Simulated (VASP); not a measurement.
Input of a VASP 6.6.1 run:

File INCAR:

```
SYSTEM = AgBr
PREC = Accurate
ENCUT = 500
EDIFF = 1E-6
ISMEAR = -1
SIGMA = 0.02
LREAL = .False.
LASPH = .True.
NELM = 120
ALGO = Normal
ISIF = 2
LWAVE = .False.
LCHARG = .False.
GGA = PE
NBANDS = 16
GGA_COMPAT = .False.
```

The input KPOINTS:

```
Automatic mesh
0
Gamma
  8 8 8
  0 0 0
```

POSCAR

```
AgBr
1.0
    0.0000000000      2.9795153566      2.9795153566
    2.9795153566      0.0000000000      2.9795153566
    2.9795153566      2.9795153566      0.0000000000
Ag Br
1 1
Direct
    0.0000000000      0.0000000000      0.0000000000
    0.5000000000      0.5000000000      0.5000000000
```

Potentials or basis: VASP PAW PBE potentials, release 64 (Ag, Br).

Run with:

```console
$ cat potpaw_PBE.64/Ag/POTCAR potpaw_PBE.64/Br/POTCAR > POTCAR
$ mpirun -np 1 vasp_std > vasp.out
```

**Question.** Estimate the pressure.

**Answer.** -2.0 GPa.

**Question.** What does it give for the band gap on the k mesh?

**Answer.** 0.72 eV (least direct gap 2.26 eV).

Caveat: the cell differs from its parent crystal (strain +3.0%); semilocal functionals underestimate gaps, and a narrow one can read as zero. A k mesh can miss the band edges.

Timing: the PBE single point behind this (2 atoms in its input) took 16 s of wall time on one MPI rank of AMD EPYC 7R13 (Zen 3). The host was shared with other jobs, which can slow a run.
